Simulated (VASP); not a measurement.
# LaFePO (P4/nmm) in VASP: a series of runs

The runs below take LaFePO through relaxation of shape and atoms at fixed volume, with PBE.

Everything below comes from runs of VASP 6.6.1. Logs are shortened: lines on timing, memory, paths and dates and some standing lists are left out, and cuts for length are marked.

## 1. The cell of the first run

It takes space group P4/nmm (No. 129, tetragonal). Conventional cell: a = 3.959 Å, b = 3.959 Å, c = 8.558 Å, α = 90.00°, β = 90.00°, γ = 90.00°. La (site symmetry 4mm) has 4 O at 2.37 Å within 3.1 Å. Within 3.0 Å of Fe (site symmetry -4m2) lie 4 P at 2.24 Å and 4 Fe at 2.80 Å. P (site symmetry 4mm) has 4 Fe at 2.24 Å within 3.0 Å. O (site symmetry -4m2) has 4 La at 2.37 Å and 4 O at 2.80 Å within 3.1 Å.

## 2. Relaxation of shape and atoms at fixed volume, PBE (16.77 Å³/atom)

File INCAR:

```
ALGO = Normal ; EDIFF = 1E-7
EDIFFG = -0.01 ; ENCUT = 600
GGA = PE ; IBRION = 2
ISIF = 4 ; ISMEAR = 0
LASPH = T ; LCHARG = F
LREAL = F ; LWAVE = F
NELM = 60 ; NSW = 60
PREC = Accurate ; SIGMA = 0.05
```

File KPOINTS:

```
k-points
0
Gamma
  8 8 4
```

File POSCAR:

```
LaFePO
1.0
    3.9588365437      0.0000000000      0.0000000000
    0.0000000000      3.9588365437      0.0000000000
    0.0000000000      0.0000000000      8.5580248819
La Fe P O
2 2 2 2
Direct
    0.5000000000      0.0000000000      0.1513722619
    0.0000000000      0.5000000000      0.8486277381
    0.0000000000      0.0000000000      0.5000000000
    0.5000000000      0.5000000000      0.5000000000
    0.5000000000      0.0000000000      0.6234335405
    0.0000000000      0.5000000000      0.3765664595
    0.0000000000      0.0000000000      0.0000000000
    0.5000000000      0.5000000000      0.0000000000
```

Potentials or basis: VASP PAW PBE potentials, release 64 (La, Fe, P, O).

The run is started by

```sh
cat potpaw_PBE.64/La/POTCAR potpaw_PBE.64/Fe/POTCAR potpaw_PBE.64/P/POTCAR potpaw_PBE.64/O/POTCAR > POTCAR
mpirun -np 1 vasp_std > vasp.out
```

OUTCAR:

```text
EDIFF = 1E-7
   EDIFFG = -0.01
   ENCUT = 600
   GGA = PE
   IBRION = 2
   ISIF = 4
   ISMEAR = 0
   LASPH = T
   LREAL = F
   NELM = 60
   NSW = 60
   PREC = Accurate

 ion  position               nearest neighbor table
   1  0.500  0.000  0.151-   7 2.37   8 2.37   8 2.37   7 2.37
   2  0.000  0.500  0.849-   7 2.37   8 2.37   7 2.37   8 2.37
   3  0.000  0.000  0.500-   5 2.24   6 2.24   6 2.24   5 2.24   4 2.80   4 2.80   4 2.80   4 2.80

   4  0.500  0.500  0.500-   5 2.24   6 2.24   5 2.24   6 2.24   3 2.80   3 2.80   3 2.80   3 2.80

   5  0.500  0.000  0.623-   3 2.24   4 2.24   4 2.24   3 2.24
   6  0.000  0.500  0.377-   3 2.24   4 2.24   3 2.24   4 2.24
   7  0.000  0.000  0.000-   1 2.37   2 2.37   2 2.37   1 2.37
   8  0.500  0.500  0.000-   1 2.37   2 2.37   1 2.37   2 2.37

  LATTYP: Found a simple tetragonal cell.
 ALAT       =     3.9588365437
 C/A-ratio  =     2.1617525218

  Lattice vectors:

 A1 = (   3.9588365437,   0.0000000000,   0.0000000000)
 A2 = (   0.0000000000,   3.9588365437,   0.0000000000)
 A3 = (   0.0000000000,   0.0000000000,   8.5580248819)

Analysis of symmetry for initial positions (statically):
=====================================================================
 Subroutine PRICEL returns:
 Original cell was already a primitive cell.

 Routine SETGRP: Setting up the symmetry group for a
 simple tetragonal supercell.

 Subroutine GETGRP returns: Found 16 space group operations
 (whereof  8 operations were pure point group operations)
 out of a pool of 16 trial point group operations.

The static configuration has the point symmetry D_2d.
 The point group associated with its full space group is D_4h.

Analysis of symmetry for dynamics (positions and initial velocities):
=====================================================================
 Subroutine PRICEL returns:
 Original cell was already a primitive cell.

 Routine SETGRP: Setting up the symmetry group for a
 simple tetragonal supercell.

 Subroutine GETGRP returns: Found 16 space group operations
 (whereof  8 operations were pure point group operations)
 out of a pool of 16 trial point group operations.

The dynamic configuration has the point symmetry D_2d.
 The point group associated with its full space group is D_4h.

 Subroutine INISYM returns: Found 16 space group operations
 (whereof  8 operations are pure point group operations),
 and found     1 'primitive' translations

[... 115 lines left out ...]
   TEBEG  =    0.0;   TEEND  =   0.0 temperature during run
   PSTRESS=    0.0 pullay stress
   NELECT =      60.0000    total number of electrons
   NUPDOWN=      -1.0000    fix difference up-down
   EMIN   =  10.00;   EMAX   =-10.00  energy-range for DOS
   EFERMI =   0.00;   METHOD = LEGACY
   ISMEAR =     0;   SIGMA  =   0.05  broadening in eV -4-tet -1-fermi 0-gaus
   EFERMI_NEDOS =   21; number of points for ismear=-14 and -15
   IALGO  =     38    algorithm
   IMIX   =      4    mixing-type and parameters
     AMIX     =   0.40;   BMIX     =  1.00
     AMIX_MAG =   1.60;   BMIX_MAG =  1.00
  volume/ion in A,a.u.               =      16.77       113.14
  Fermi-wavevector in a.u.,A,eV,Ry     =   1.252052  2.366035 21.328957  1.567634
  Thomas-Fermi vector in A             =   2.385971
   LORBIT       =      0    0 simple, 1 ext, 2 COOP (PROOUT), +10 PAW based schemes
   GGA     = PE    functional components
   LHFCALC =     F    Hartree Fock is set to
   AEXX    =    0.0000 exact exchange contribution
   IVDW    =     0    specifies the selected vdW correction
   LEPSILON=     F    determine dielectric tensor
   LRPA    =     F    only Hartree local field effects (RPA)
 conjugate gradient relaxation of ions
 non-spin polarized calculation
 Gauss-broadening in eV      SIGMA  =   0.05
  energy-cutoff  :      600.00
  volume of cell :      134.12
 maximum number of plane-waves:      4511
 NGX is ok and might be reduce to    32
   NGX = 15   NGY = 15   NGZ = 35

--------------------------------------- Ionic step        1  -------------------------------------------

 number of electron      60.0000005 magnetization

 Free energy of the ion-electron system (eV)
  ---------------------------------------------------
  ext. energy  EPLUGINS =         0.00000000
  ---------------------------------------------------
  free energy    TOTEN  =       -62.72332973 eV

  energy without entropy =      -62.71815441  energy(sigma->0) =      -62.72074207

------------------------ aborting loop because EDIFF is reached ----------------------------------------

  FORCE on cell =-STRESS in cart. coord.  units (eV):
  Direction    XX          YY          ZZ          XY          YZ          ZX
  --------------------------------------------------------------------------------------
  -------------------------------------------------------------------------------------
  Total       -2.3783459     -2.3783459     -2.0576188      0.0000000      0.0000000      0.0000000
  in kB      -28.4103715    -28.4103715    -24.5791475      0.0000000      0.0000000      0.0000000
  external PRESSURE =     -27.1332968 kB  Pullay stress =       0.0000000 kB
[... 113 lines left out ...]
--------------------------------------- Ionic step        4  -------------------------------------------

 number of electron      60.0000006 magnetization

 Free energy of the ion-electron system (eV)
  ---------------------------------------------------
  ext. energy  EPLUGINS =         0.00000000
  ---------------------------------------------------
  free energy    TOTEN  =       -62.72821170 eV

  energy without entropy =      -62.72299679  energy(sigma->0) =      -62.72560425

 E-fermi :   7.5059     XC(G=0): -10.7686

 val. band max:        7.4984588897   @ k =   0.2500   0.0000   0.2500
 cond. band min:       7.5074705097   @ k =   0.3750   0.3750   0.2500
 fundamental gap:      0.0090116200
 Fermi energy:         7.5058704707

 k-point     1 :       0.0000    0.0000    0.0000
  band No.  band energies     occupation
      1     -24.5039      2.00000
      2     -24.2881      2.00000
      3     -11.8925      2.00000
      4     -10.3791      2.00000
      5      -8.3213      2.00000
      6      -8.3213      2.00000
[... 925 lines left out ...]
     35      10.2639      0.00000
     36      10.2639      0.00000

 [... further k-points ...]

------------------------ aborting loop because EDIFF is reached ----------------------------------------

  FORCE on cell =-STRESS in cart. coord.  units (eV):
  Direction    XX          YY          ZZ          XY          YZ          ZX
  --------------------------------------------------------------------------------------
  -------------------------------------------------------------------------------------
  Total       -1.8065625     -1.8065625     -1.6931786      0.0000000      0.0000000      0.0000000
  in kB      -21.5801708    -21.5801708    -20.2257519      0.0000000      0.0000000      0.0000000
  external PRESSURE =     -21.1286979 kB  Pullay stress =       0.0000000 kB
[... 23 lines left out ...]
  FREE ENERGIE OF THE ION-ELECTRON SYSTEM (eV)
  ---------------------------------------------------
  free  energy   TOTEN  =       -62.7282117020 eV

  energy  without entropy=      -62.7229967943  energy(sigma->0) =      -62.72560425

 reached required accuracy - stopping structural energy minimisation
```

CONTCAR:

```text
LaFePO
   1.00000000000000
     3.9539796911453391    0.0000000000000000    0.0000000000000000
     0.0000000000000000    3.9539796911453391    0.0000000000000000
    -0.0000000000000000    0.0000000000000000    8.5790622146059512
  La              Fe              P               O
     2     2     2     2
Direct
     0.5000000000000000    1.0000000000000000    0.1499333783508165
     0.0000000000000000    0.5000000000000000    0.8500666216491836
     0.0000000000000000    0.0000000000000000    0.5000000000000000
     0.5000000000000000    0.5000000000000000    0.5000000000000000
     0.5000000000000000    1.0000000000000000    0.6224135980341168
     0.0000000000000000    0.5000000000000000    0.3775864019658832
     0.0000000000000000    0.0000000000000000    1.0000000000000000
     0.5000000000000000    0.5000000000000000    1.0000000000000000

  0.00000000E+00  0.00000000E+00  0.00000000E+00
  0.00000000E+00  0.00000000E+00  0.00000000E+00
  0.00000000E+00  0.00000000E+00  0.00000000E+00
  0.00000000E+00  0.00000000E+00  0.00000000E+00
  0.00000000E+00  0.00000000E+00  0.00000000E+00
  0.00000000E+00  0.00000000E+00  0.00000000E+00
  0.00000000E+00  0.00000000E+00  0.00000000E+00
  0.00000000E+00  0.00000000E+00  0.00000000E+00
```

It took 32 min on 1 thread of Intel Xeon 8259CL, shared host; peak memory 0.46 GiB.

Results:

```yaml
Free_energy: -62.7282 eV
Energy_gained_by_relaxing: 0.6 meV/atom
Ionic_steps: 4
Pressure_after_relaxing: -2.1 GPa
Largest_force_after_relaxing: 0.009 eV/Å
Band_gap_on_the_k_mesh: zero (bands 30 and 31 overlap by 0.57 eV)
```

Forces in eV/Å, atoms in the order of the input:
```
La   0.000  0.000  0.009
La   0.000  0.000 -0.009
Fe   0.000  0.000  0.000
Fe   0.000  0.000  0.000
P    0.000  0.000 -0.007
P    0.000  0.000  0.007
O    0.000  0.000  0.000
O    0.000  0.000  0.000
```

The path:
```tsv
step	energy change (eV)	largest force (eV/Å)	pressure (GPa)	volume (Å³)
1	0.0000	0.2549	-2.71	134.12
2	-0.0046	0.0331	-2.19	134.12
3	-0.0046	0.0264	-2.15	134.12
4	-0.0049	0.0087	-2.11	134.12
```

Final structure:
```
La Fe P O
1.0
     3.95398    0.00000    0.00000
     0.00000    3.95398    0.00000
     0.00000    0.00000    8.57906
La Fe P O
2 2 2 2
Direct
  0.50000 0.00000 0.14993
  0.00000 0.50000 0.85007
  0.00000 0.00000 0.50000
  0.50000 0.50000 0.50000
  0.50000 0.00000 0.62241
  0.00000 0.50000 0.37759
  0.00000 0.00000 0.00000
  0.50000 0.50000 0.00000
```

Caveat: spin-orbit coupling is left out, which moves the levels of the heavy elements; the run has no spin polarisation. Spin polarisation is off, so any magnetic state and its effect on volume and gap are missing.

## 3. Relaxation of shape and atoms at fixed volume, PBE (17.09 Å³/atom)

This run uses another cell than the first one, of 17.09 Å³/atom.

File INCAR:

```
PREC = Accurate ; ENCUT = 600
EDIFF = 1E-6 ; ISMEAR = 0
SIGMA = 0.05 ; LREAL = False
LASPH = True ; NELM = 100
ALGO = Normal ; ISIF = 4
LWAVE = False ; LCHARG = False
GGA = PE ; IBRION = 2
NSW = 60 ; EDIFFG = -0.01
```

File KPOINTS:

```
Automatic mesh
0
Gamma
  8 8 4
```

File POSCAR:

```
LaFePO
1.0
    3.9762115838      0.0000000000      0.0000000000
    0.0000000000      3.9762115838      0.0000000000
    0.0000000000      0.0000000000      8.6497365694
La Fe P O
2 2 2 2
Direct
    0.5000000000      0.0000000000      0.1500137132
    0.0000000000      0.5000000000      0.8499862868
    0.0000000000      0.0000000000      0.5000000000
    0.5000000000      0.5000000000      0.5000000000
    0.5000000000      0.0000000000      0.6221134461
    0.0000000000      0.5000000000      0.3778865539
    0.0000000000      0.0000000000      0.0000000000
    0.5000000000      0.5000000000      0.0000000000
```

Potentials or basis: VASP PAW PBE potentials, release 64 (La, Fe, P, O).

The run is started by

```sh
cat potpaw_PBE.64/La/POTCAR potpaw_PBE.64/Fe/POTCAR potpaw_PBE.64/P/POTCAR potpaw_PBE.64/O/POTCAR > POTCAR
mpirun -np 1 vasp_std > vasp.out
```

It took 39 min on 1 thread of Intel Xeon 8259CL, shared host; peak memory 0.46 GiB.

The run converged. Its results:

```
Free energy                  : -62.6819 eV
Energy gained by relaxing    : 0.6 meV/atom
Ionic steps                  : 6
Pressure after relaxing      : -3.8 GPa
Largest force after relaxing : 0.006 eV/Å
Band gap on the k mesh       : zero (bands 30 and 31 overlap by 0.56 eV)
```

Forces on the atoms (eV/Å):
```
La   0.000  0.000  0.004
La   0.000  0.000 -0.004
Fe   0.000  0.000  0.000
Fe   0.000  0.000  0.000
P    0.000  0.000  0.006
P    0.000  0.000 -0.006
O    0.000  0.000  0.000
O    0.000  0.000  0.000
```

The path:
```
step  energy change (eV)  largest force (eV/Å)  pressure (GPa)  volume (Å³)
   1              0.0000                0.2511           -4.35       136.75
   2             -0.0045                0.0345           -3.88       136.75
   3             -0.0046                0.0269           -3.86       136.75
   4             -0.0046                0.0305           -3.82       136.75
   5             -0.0048                0.0128           -3.77       136.75
   6             -0.0049                0.0062           -3.76       136.75
```

Final structure:
```yaml
crystal:
  lattice:
    - [3.96994, 0.00000, 0.00000]
    - [0.00000, 3.96994, 0.00000]
    - [0.00000, 0.00000, 8.67708]
  atoms:
    - { symbol: La, position: [0.50000, 0.00000, 0.14859] }
    - { symbol: La, position: [0.00000, 0.50000, 0.85141] }
    - { symbol: Fe, position: [0.00000, 0.00000, 0.50000] }
    - { symbol: Fe, position: [0.50000, 0.50000, 0.50000] }
    - { symbol: P, position: [0.50000, 0.00000, 0.62099] }
    - { symbol: P, position: [0.00000, 0.50000, 0.37901] }
    - { symbol: O, position: [0.00000, 0.00000, 0.00000] }
    - { symbol: O, position: [0.50000, 0.50000, 0.00000] }
```

Levels at points of the mesh, in eV from the Fermi level:
| k point | band 28 | band 29 | band 30 | band 31 | band 32 | band 33 |
| --- | --- | --- | --- | --- | --- | --- |
| (0.00, 0.00, 0.00) | -0.02 | 0.08 | 0.08 | 0.43 | 1.50 | 2.02 |
| (0.50, 0.00, 0.00) | -1.23 | -0.43 | -0.43 | 1.37 | 1.37 | 1.55 |
| (0.50, 0.50, 0.00) | -1.22 | -0.60 | -0.60 | -0.41 | -0.41 | 0.70 |
| (0.00, 0.00, 0.50) | 0.08 | 0.08 | 0.15 | 0.43 | 1.03 | 1.64 |
| (0.50, 0.00, 0.50) | -1.21 | -0.46 | -0.46 | 1.50 | 1.50 | 1.63 |
| (0.50, 0.50, 0.50) | -1.37 | -0.63 | -0.63 | -0.41 | -0.41 | 0.70 |

Caveat: spin-orbit coupling is left out, which moves the levels of the heavy elements; the run has no spin polarisation.
